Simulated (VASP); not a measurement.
# BN in VASP: notebook

The runs below take BN through single point, with r2SCAN, HSE06.

Everything below comes from runs of VASP 6.6.1. Logs are shortened: lines on timing, memory, paths and dates and some standing lists are left out, and cuts for length are marked.

## Step 1: The cell of the first run

It takes space group Immm (No. 71, orthorhombic). The conventional cell has a = 2.457 Å, b = 2.481 Å, c = 3.492 Å, α = 90.00°, β = 90.00°, γ = 90.00°. Within 2.3 Å of B (site symmetry mmm) lie 6 N at 1.75 Å. Within 2.3 Å of N (site symmetry mmm) lie 6 B at 1.75 Å.

## Step 2: Single point, r2SCAN (shear xy strain +1.0%)

POSCAR

```
BN
1.0
    0.0087291298      1.7458259515      1.7458259515
    1.7458259515      0.0087291298      1.7458259515
    1.7545550812      1.7545550812     -0.0000000001
B N
1 1
Direct
    0.0000000000      0.0000000000      0.0000000000
    0.5000000000      0.5000000000      0.5000000000
```

INCAR.step1

```
ALGO     = Normal         # electronic algorithm
EDIFF    = 1E-4           # SCF threshold, eV
ENCUT    = 520            # plane-wave cutoff, eV
GGA      = PE             # functional
ISMEAR   = 0              # smearing method
LASPH    = True           # aspherical terms in the spheres
LCHARG   = False          # write CHGCAR
LREAL    = False          # projectors in reciprocal space
LWAVE    = True           # write WAVECAR
NBANDS   = 11             # bands
NELM     = 60             # most SCF steps
PREC     = Accurate       # precision mode
SIGMA    = 0.01           # smearing width, eV
```

INCAR.step2

```
ALGO     = Normal         # electronic algorithm
EDIFF    = 1E-6           # SCF threshold, eV
ENCUT    = 520            # plane-wave cutoff, eV
ISIF     = 2              # what is computed and relaxed
ISMEAR   = 0              # smearing method
ISTART   = 1            
LASPH    = True           # aspherical terms in the spheres
LCHARG   = False          # write CHGCAR
LMIXTAU  = True         
LREAL    = False          # projectors in reciprocal space
LWAVE    = False          # write WAVECAR
METAGGA  = R2SCAN         # meta-GGA
NBANDS   = 11             # bands
NELM     = 60             # most SCF steps
PREC     = Accurate       # precision mode
SIGMA    = 0.01           # smearing width, eV
```

KPOINTS

```
k-points
0
Gamma
  12 12 12
```

Potentials or basis: VASP PAW PBE potentials, release 64 (B, N).

Launch:

```
cat potpaw_PBE.64/B/POTCAR potpaw_PBE.64/N/POTCAR > POTCAR
cp INCAR.step1 INCAR
mpirun -np 1 vasp_std > vasp.out
cp INCAR.step2 INCAR
mpirun -np 1 vasp_std > vasp.out
```

OUTCAR:

```text
EDIFF = 1E-6
   ENCUT = 520
   ISIF = 2
   ISMEAR = 0
   ISTART = 1
   LASPH = True
   LREAL = False
   METAGGA = R2SCAN
   NELM = 60
   PREC = Accurate

 ion  position               nearest neighbor table
   1  0.000  0.000  0.000-   2 1.75   2 1.75   2 1.75   2 1.75   2 1.75   2 1.75
   2  0.500  0.500  0.500-   1 1.75   1 1.75   1 1.75   1 1.75   1 1.75   1 1.75

  LATTYP: Found a body centered orthorhombic cell.
 ALAT       =     2.4566258844
 B/A-ratio  =     1.0100502512
 C/A-ratio  =     1.4213201633

  Lattice vectors:

 A1 = (   1.7458259514,   0.0087291297,  -1.7458259516)
 A2 = (  -1.7458259515,  -0.0087291298,  -1.7458259515)
 A3 = (   0.0087291298,   1.7458259515,   1.7458259515)

Analysis of symmetry for initial positions (statically):
=====================================================================
 Subroutine PRICEL returns:
 Original cell was already a primitive cell.

 Routine SETGRP: Setting up the symmetry group for a
 body centered orthorhombic supercell.

 Subroutine GETGRP returns: Found  8 space group operations
 (whereof  8 operations were pure point group operations)
 out of a pool of  8 trial point group operations.

The static configuration has the point symmetry D_2h.

Analysis of symmetry for dynamics (positions and initial velocities):
=====================================================================
 Subroutine PRICEL returns:
 Original cell was already a primitive cell.

 Routine SETGRP: Setting up the symmetry group for a
 body centered orthorhombic supercell.

 Subroutine GETGRP returns: Found  8 space group operations
 (whereof  8 operations were pure point group operations)
 out of a pool of  8 trial point group operations.

The dynamic configuration has the point symmetry D_2h.

 Subroutine INISYM returns: Found  8 space group operations
 (whereof  8 operations are pure point group operations),
 and found     1 'primitive' translations

----------------------------------------------------------------------------------------

                                     Primitive cell

  volume of cell :      10.6420

  direct lattice vectors                    reciprocal lattice vectors
     0.008729130  1.745825952  1.745825952    -0.287836575  0.287836575  0.286397392
     1.745825952  0.008729130  1.745825952     0.287836575 -0.287836575  0.286397392
     1.754555081  1.754555081 -0.000000000     0.284972530  0.284972530 -0.286397392

  length of vectors
     2.468986169  2.468986169  2.481315592     0.497718047  0.497718047  0.494410914

  position of ions in fractional coordinates (direct lattice)
     0.000000000  0.000000000  0.000000000
     0.500000000  0.500000000  0.500000000

  ion indices of the primitive-cell ions
   primitive index   ion index
                 1           1
                 2           2

----------------------------------------------------------------------------------------

 KPOINTS: k-points

Automatic generation of k-mesh.
 Grid dimensions read from file:
 generate k-points for:   12   12   12

 Generating k-lattice:

  Cartesian coordinates                     Fractional coordinates (reciprocal lattice)
    -0.023986381  0.023986381  0.023866449     0.083333333 -0.000000000  0.000000000
     0.023986381 -0.023986381  0.023866449    -0.000000000  0.083333333  0.000000000
     0.023747711  0.023747711 -0.023866449     0.000000000  0.000000000  0.083333333

  Length of vectors
     0.041476504  0.041476504  0.041200909

  Shift w.r.t. Gamma in fractional coordinates (k-lattice)
     0.000000000  0.000000000  0.000000000

 Subroutine IBZKPT returns following result:
 ===========================================

 Found    280 irreducible k-points:

 Following reciprocal coordinates:
            Coordinates               Weight
  0.000000  0.000000  0.000000      1.000000
  0.083333 -0.000000  0.000000      4.000000
  0.166667 -0.000000  0.000000      4.000000
  0.250000 -0.000000 -0.000000      4.000000
  0.333333 -0.000000  0.000000      4.000000
  0.416667 -0.000000  0.000000      4.000000
[... 16 lines left out ...]
  0.500000  0.166667 -0.000000      4.000000
 -0.416667  0.166667 -0.000000      4.000000
 [... further k-points ...]
   k-points           NKPTS =    280   k-points in BZ     NKDIM =    280   number of bands    NBANDS=     11
   number of dos      NEDOS =    301   number of ions     NIONS =      2
   total plane-waves  NPLWV =   5832
   dimension x,y,z NGX =    18 NGY =   18 NGZ =   18
   dimension x,y,z NGXF=    36 NGYF=   36 NGZF=   36
   ions per type =               1   1
   NGX,Y,Z   is equivalent  to a cutoff of  12.12, 12.12, 12.06 a.u.
   NGXF,Y,Z  is equivalent  to a cutoff of  24.24, 24.24, 24.12 a.u.
 SYSTEM =  unknown system
   PREC   = accura    normal or accurate (medium, high low for compatibility)
   ISTART =      1    job   : 0-new  1-cont  2-samecut
   ICHARG =      0    charge: 1-file 2-atom 10-const
   ISPIN  =      1    spin polarized calculation?
[... 64 lines left out ...]
      3       9.4502      2.00000
      4       9.5753      2.00000
      5      20.1876      0.00000
      6      23.4920      0.00000
      7      23.5282      0.00000
      8      23.5695      0.00000
      9      29.5476      0.00000
     10      29.7763      0.00000
     11      29.9924      0.00000

 k-point     2 :       0.0833   -0.0000    0.0000
  band No.  band energies     occupation
      1     -13.1378      2.00000
      2       8.6405      2.00000
      3       9.3111      2.00000
      4       9.4725      2.00000
      5      20.4376      0.00000
      6      22.7684      0.00000
      7      22.8091      0.00000
      8      23.3300      0.00000
      9      29.3993      0.00000
     10      30.0762      0.00000
     11      30.3845      0.00000

 k-point     3 :       0.1667   -0.0000    0.0000
  band No.  band energies     occupation
      1     -12.5263      2.00000
      2       6.4400      2.00000
      3       9.2825      2.00000
      4       9.4273      2.00000
      5      20.4128      0.00000
      6      21.0850      0.00000
      7      21.0944      0.00000
      8      23.3916      0.00000
      9      29.2205      0.00000
     10      31.5639      0.00000
     11      31.8825      0.00000

 k-point     4 :       0.2500   -0.0000   -0.0000
  band No.  band energies     occupation
      1     -11.5297      2.00000
      2       3.6662      2.00000
      3       9.2940      2.00000
      4       9.4182      2.00000
      5      19.2022      0.00000
      6      19.2073      0.00000
      7      19.6900      0.00000
      8      24.0224      0.00000
      9      30.0249      0.00000
     10      33.8857      0.00000
     11      34.2238      0.00000

 k-point     5 :       0.3333   -0.0000    0.0000
  band No.  band energies     occupation
      1     -10.2062      2.00000
      2       0.8425      2.00000
      3       9.3755      2.00000
      4       9.4761      2.00000
      5      17.5661      0.00000
      6      17.6053      0.00000
      7      18.9018      0.00000
      8      24.5926      0.00000
      9      31.6294      0.00000
     10      36.9305      0.00000
     11      37.2890      0.00000
[... 211 lines left out ...]
 k-point    21 :       0.3333    0.1667   -0.0000
  band No.  band energies     occupation
      1     -10.4104      2.00000
      2       3.1257      2.00000
      3       6.9556      2.00000
      4       7.9773      2.00000
      5      15.2445      0.00000
      6      21.6089      0.00000
      7      22.1251      0.00000
      8      24.8514      0.00000
      9      26.4284      0.00000
     10      38.6445      0.00000
     11      39.6963      0.00000

 k-point    22 :       0.4167    0.1667    0.0000
  band No.  band energies     occupation
      1      -9.0190      2.00000
      2       0.5070      2.00000
      3       7.0508      2.00000
      4       7.2095      2.00000
      5      14.9592      0.00000
      6      20.6167      0.00000
      7      21.1645      0.00000
      8      25.6269      0.00000
      9      28.4741      0.00000
     10      40.1984      0.00000
     11      43.0281      0.00000

 k-point    23 :       0.5000    0.1667   -0.0000
  band No.  band energies     occupation
      1      -7.6536      2.00000
      2      -1.5687      2.00000
      3       6.3556      2.00000
      4       7.4840      2.00000
      5      15.1610      0.00000
      6      19.1880      0.00000
      7      21.0425      0.00000
      8      25.9627      0.00000
      9      31.2658      0.00000
     10      38.6136      0.00000
     11      44.3695      0.00000

 k-point    24 :      -0.4167    0.1667   -0.0000
  band No.  band energies     occupation
      1      -7.3635      2.00000
      2      -1.9511      2.00000
      3       5.6656      2.00000
      4       8.2174      2.00000
      5      15.7228      0.00000
      6      18.0050      0.00000
      7      21.2391      0.00000
      8      25.9044      0.00000
      9      33.7358      0.00000
     10      36.6556      0.00000
     11      40.7110      0.00000

 [... further k-points ...]

------------------------ aborting loop because EDIFF is reached ----------------------------------------

  FORCE on cell =-STRESS in cart. coord.  units (eV):
  Direction    XX          YY          ZZ          XY          YZ          ZX
  --------------------------------------------------------------------------------------
  -------------------------------------------------------------------------------------
  Total        0.0317571      0.0317571      0.0256115     -0.4419716      0.0000000      0.0000000
  in kB        4.7811160      4.7811160      3.8558843    -66.5400300      0.0000000      0.0000000
  external PRESSURE =       4.4727054 kB  Pullay stress =       0.0000000 kB

 VOLUME and BASIS-vectors are now :
 -----------------------------------------------------------------------------
  energy-cutoff  :      520.00
  volume of cell :       10.64
      direct lattice vectors                 reciprocal lattice vectors
     0.008729130  1.745825952  1.745825952    -0.287836575  0.287836575  0.286397392
     1.745825952  0.008729130  1.745825952     0.287836575 -0.287836575  0.286397392
     1.754555081  1.754555081 -0.000000000     0.284972530  0.284972530 -0.286397392

 POSITION                                       TOTAL-FORCE (eV/Angst)
 -----------------------------------------------------------------------------------
      0.00000      0.00000      0.00000         0.000000      0.000000     -0.000000
      1.75456      1.75456      1.74583         0.000000     -0.000000      0.000000
 -----------------------------------------------------------------------------------
    total drift:                               -0.000000     -0.000000     -0.000000

  FREE ENERGIE OF THE ION-ELECTRON SYSTEM (eV)
  ---------------------------------------------------
  free  energy   TOTEN  =       -15.4274619145 eV

  energy  without entropy=      -15.4274619145  energy(sigma->0) =      -15.42746191
```

Run time: 94 s. Hardware: 1 thread of Intel Xeon Platinum 8259CL at 2.50GHz (Skylake/Cascade Lake), shared host; peak memory 0.14 GiB.

What came out:

```
Free energy            : -15.4275 eV
Pressure               : 0.4 GPa
Band gap on the k mesh : 1.24 eV (least direct gap 6.42 eV)
```

Stress tensor (GPa, compression positive):
```
 0.48 -6.65  0.00
-6.65  0.48  0.00
 0.00  0.00  0.39
```

Caveat: the cell differs from its parent crystal (shear xy strain +1.0%); the structure was generated, so it needn't be the stable form of BN; the PAW data sets were made with another functional, which shifts forces and pressure a little. A k mesh can miss the band edges.

## Step 3: Single point, HSE06 (strain -0.5%)

POSCAR

```
BN
1.0
    0.0000000000      1.7370968217      1.7370968217
    1.7370968217      0.0000000000      1.7370968217
    1.7370968217      1.7370968217      0.0000000000
B N
1 1
Direct
    0.0000000000      0.0000000000      0.0000000000
    0.5000000000      0.5000000000      0.5000000000
```

INCAR.step1

```
  PREC = Accurate
  ENCUT = 520
  EDIFF = 1E-5
  ISMEAR = 0
  SIGMA = 0.01
  LREAL = False
  LASPH = True
  NELM = 100
  ALGO = Normal
  ISIF = 2
  LWAVE = True
  LCHARG = False
  NBANDS = 11
  GGA = PE
```

INCAR.step2

```
  PREC = Accurate
  ENCUT = 520
  EDIFF = 1E-6
  ISMEAR = 0
  SIGMA = 0.01
  LREAL = False
  LASPH = True
  NELM = 100
  ALGO = Normal
  ISIF = 2
  LWAVE = False
  LCHARG = False
  GGA = PE
  LHFCALC = True
  HFSCREEN = 0.2079
  PRECFOCK = Normal
  NBANDS = 11
  ISTART = 1
```

KPOINTS

```
regular mesh
0
Gamma
  8 8 8
```

Potentials or basis: VASP PAW PBE potentials, release 64 (B, N).

Launch:

```
cat potpaw_PBE.64/B/POTCAR potpaw_PBE.64/N/POTCAR > POTCAR
cp INCAR.step1 INCAR
mpirun -np 1 vasp_std > vasp.out
cp INCAR.step2 INCAR
mpirun -np 1 vasp_std > vasp.out
```

Wall time 9.8 min (1 thread of Intel Xeon Platinum 8259CL at 2.50GHz (Skylake/Cascade Lake), shared host); peak memory 0.22 GiB.

The run converged. Its results:

```
Free energy            : -16.5877 eV
Pressure               : -2.0 GPa
Band gap on the k mesh : 2.45 eV (least direct gap 7.30 eV)
```

Levels at points of the mesh, in eV from the valence-band top:
```csv
k point,band 2,band 3,band 4,band 5,band 6,band 7
"(0.00, 0.00, 0.00)",-0.92,-0.92,-0.92,11.35,14.39,14.39
"(0.50, 0.00, 0.00)",-13.86,-0.61,-0.61,6.69,6.69,8.99
"(0.50, 0.50, 0.00)",-13.05,-6.15,-6.15,2.45,10.06,17.25
```

Caveat: the cell differs from its parent crystal (strain -0.5%); the structure was generated, so it needn't be the stable form of BN; the PAW data sets were made with another functional, which shifts forces and pressure a little. A k mesh can miss the band edges.

## Step 4: Single point, HSE06

POSCAR

```
BN
1.0
    0.0000000000      1.7458259515      1.7458259515
    1.7458259515      0.0000000000      1.7458259515
    1.7458259515      1.7458259515      0.0000000000
B N
1 1
Direct
    0.0000000000      0.0000000000      0.0000000000
    0.5000000000      0.5000000000      0.5000000000
```

INCAR.step1

```
SYSTEM = BN
PREC     = Accurate       ! precision mode
ENCUT    = 520            ! plane-wave cutoff, eV
EDIFF    = 1E-5           ! SCF threshold, eV
ISMEAR   = 0              ! smearing method
SIGMA    = 0.01           ! smearing width, eV
LREAL    = .False.        ! projectors in reciprocal space
LASPH    = .True.         ! aspherical terms in the spheres
NELM     = 100            ! most SCF steps
ALGO     = Normal         ! electronic algorithm
ISIF     = 2              ! what is computed and relaxed
LWAVE    = .True.         ! write WAVECAR
LCHARG   = .False.        ! write CHGCAR
GGA      = PE             ! functional
NBANDS   = 11             ! bands
```

INCAR.step2

```
SYSTEM = BN
PREC     = Accurate       ! precision mode
ENCUT    = 520            ! plane-wave cutoff, eV
EDIFF    = 1E-6           ! SCF threshold, eV
ISMEAR   = 0              ! smearing method
SIGMA    = 0.01           ! smearing width, eV
LREAL    = .False.        ! projectors in reciprocal space
LASPH    = .True.         ! aspherical terms in the spheres
NELM     = 100            ! most SCF steps
ALGO     = Normal         ! electronic algorithm
ISIF     = 2              ! what is computed and relaxed
LWAVE    = .False.        ! write WAVECAR
LCHARG   = .False.        ! write CHGCAR
GGA      = PE             ! functional
LHFCALC  = .True.         ! exact exchange
HFSCREEN = 0.2079         ! screening, 1/A
PRECFOCK = Normal       
ISTART   = 1            
NBANDS   = 11             ! bands
```

KPOINTS

```
Automatic mesh
0
Gamma
  8 8 8
  0 0 0
```

Launch:

```
cat potpaw_PBE.64/B/POTCAR potpaw_PBE.64/N/POTCAR > POTCAR
cp INCAR.step1 INCAR
mpirun -np 1 vasp_std > vasp.out
cp INCAR.step2 INCAR
mpirun -np 1 vasp_std > vasp.out
```

Wall time 10 min (1 thread of Intel Xeon Platinum 8259CL at 2.50GHz (Skylake/Cascade Lake), shared host); peak memory 0.22 GiB.

Results (log left out):

* Free energy: -16.5830 eV
* Pressure: -8.1 GPa
* Band gap on the k mesh: 2.32 eV (least direct gap 7.24 eV)

Levels at points of the mesh, in eV from the valence-band top:
```tsv
k point	band 1	band 2	band 3	band 4	band 5	band 6	band 7	band 8
(0.00, 0.00, 0.00)	-24.55	-0.92	-0.92	-0.92	11.00	14.22	14.22	14.22
(0.50, 0.00, 0.00)	-18.96	-13.71	-0.60	-0.60	6.64	6.64	8.83	15.94
(0.50, 0.50, 0.00)	-15.95	-12.87	-6.07	-6.07	2.32	10.07	17.02	17.02
```

Caveat: the cell stands under tension; the structure was generated, so it needn't be the stable form of BN; the PAW data sets were made with another functional, which shifts forces and pressure a little.

## Step 5: Overview

| level | cell | k mesh | grid for exact exchange (PRECFOCK) | share of exact exchange | screening parameter | gap on the mesh (eV) | pressure (GPa) |
| --- | --- | --- | --- | --- | --- | --- | --- |
| r2SCAN | a = 2.469, b = 2.469, c = 2.481 Å, angles 59.8, 59.8, 59.7°, 2 atoms | 12 × 12 × 12 | - | - | - | 1.24 | 0.4 |
| HSE06 | a = 2.457 Å, angles 60.0°, 2 atoms | 8 × 8 × 8 | Normal | 0.25 | 0.2079 1/Å | 2.45 | -2.0 |
| HSE06 | a = 2.469 Å, angles 60.0°, 2 atoms | 8 × 8 × 8 | Normal | 0.25 | 0.2079 1/Å | 2.32 | -8.1 |

Alike in all rows: task single point; potentials or basis VASP PAW PBE potentials, release 64 (B, N); no spin polarisation; cutoff (eV) 520; smearing gaussian 0.01 eV.

Caveats: the structure was generated, so it needn't be the stable form of BN; the PAW data sets were made with another functional, which shifts forces and pressure a little; the cell stands under tension (at least some runs).

Total energies depend on the potentials used, so only differences within one code and one set of settings carry meaning.
